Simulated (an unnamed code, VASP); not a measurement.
**Two plane-wave programs on YNb6Sn6**

Contents of INCAR:

```
SYSTEM = YNb6Sn6
PREC = Accurate
ENCUT = 520
EDIFF = 1E-8
ISMEAR = -1
SIGMA = 0.05
LREAL = .FALSE.
LASPH = .TRUE.
NELM = 60
ALGO = Normal
ISIF = 2
LWAVE = .FALSE.
LCHARG = .FALSE.
GGA = PE
LEFG = .TRUE.
NBANDS = 98
KPAR = 4
```

The input KPOINTS:

```
Automatic mesh
0
G
  7 7 4
  0 0 0
```

File POSCAR:

```
YNb6Sn6
1.0
    5.7497987587      0.0000000000      0.0000000000
   -2.8748993793      4.9794717917      0.0000000000
    0.0000000000      0.0000000000      9.5003000000
Y Nb Sn
1 6 6
Direct
    0.0000000000      0.0000000000      0.5000000000
    0.5000000000      0.0000000000      0.2507400000
    0.5000000000      0.5000000000      0.2507400000
    0.0000000000      0.5000000000      0.2507400000
    0.0000000000      0.5000000000      0.7492600000
    0.5000000000      0.5000000000      0.7492600000
    0.5000000000      0.0000000000      0.7492600000
    0.0000000000      0.0000000000      0.1704600000
    0.0000000000      0.0000000000      0.8295400000
    0.6666666667      0.3333333333      0.0000000000
    0.3333333333      0.6666666667      0.0000000000
    0.6666666667      0.3333333333      0.5000000000
    0.3333333333      0.6666666667      0.5000000000
```

Input for the unnamed code:

```yaml
crystal:
  lattice:
    - [5.7497987587, 0.0, 0.0]
    - [-2.8748993793, 4.9794717917, 0.0]
    - [0.0, 0.0, 9.5003]
  atoms:
    - { symbol: "Y", position: [0.0, 0.0, 0.5] }
    - { symbol: Nb, position: [0.5, 0.0, 0.25074] }
    - { symbol: Nb, position: [0.5, 0.5, 0.25074] }
    - { symbol: Nb, position: [0.0, 0.5, 0.25074] }
    - { symbol: Nb, position: [0.0, 0.5, 0.74926] }
    - { symbol: Nb, position: [0.5, 0.5, 0.74926] }
    - { symbol: Nb, position: [0.5, 0.0, 0.74926] }
    - { symbol: Sn, position: [0.0, 0.0, 0.17046] }
    - { symbol: Sn, position: [0.0, 0.0, 0.82954] }
    - { symbol: Sn, position: [0.6666666667, 0.3333333333, 0.0] }
    - { symbol: Sn, position: [0.3333333333, 0.6666666667, 0.0] }
    - { symbol: Sn, position: [0.6666666667, 0.3333333333, 0.5] }
    - { symbol: Sn, position: [0.3333333333, 0.6666666667, 0.5] }
kpoints:
  mp_grid: { grid: [7, 7, 4] }
scf:
  occupations: { method: fermi_dirac, width: 0.05 }
hamiltonian:
  xc: pbe
  pseudopotentials: { kind: paw }
output:
  forces: true
  stress: true
  populations: true
  efg:
    quadrupole_moments_barn: { Nb: -0.32, Sn: -0.132 }
    contact_densities: true
```

Alike in both runs: task electric field gradients; functional PBE; k mesh 7 × 7 × 4; occupations fermi-dirac, width 0.05 eV; no spin polarisation.

|  | VASP | unnamed code |
| --- | --- | --- |
| version | VASP 6.6.1 | unnamed code |
| potentials or method | VASP PAW PBE potentials, release 64 (Y_sv, Nb_sv, Sn_d) | plane-wave PAW, scalar-relativistic |
| plane-wave cutoff (eV) | 520 | 420 |
| valence electrons in the cell | 173 | 173 |

|  | VASP | unnamed code | unnamed code less VASP |
| --- | --- | --- | --- |
| pressure (GPa) | 3.8 | 4.0 | +0.17 |
| traceless stress, the component that is largest in VASP (GPa) | 0.82 | 0.82 | +0.003 |
| rms of the force components (eV/Å) | 0.007 | 0.008 | +0.0002 |
| size of Vzz on the site where it differs most (V/Å²) | 163.5 | 169.8 | +6.23 |

Atom by atom the forces differ by 0.000 eV/Å (rms over components). The functional is the same, so the differences come from potentials, cutoffs and numerics.

Run times:

- unnamed code: 65 s of wall time on 1 thread of an Arm Neoverse V1, started by `dft run input.yaml --threads 1 --pin off --max-ram 3072MiB --backend cpu --events-out ev --progress --plain --runs-dir out`.

Each time is that of a single run on a host shared with other jobs, which can slow it. A time includes anything else that the run computed. The unnamed code was a development build.
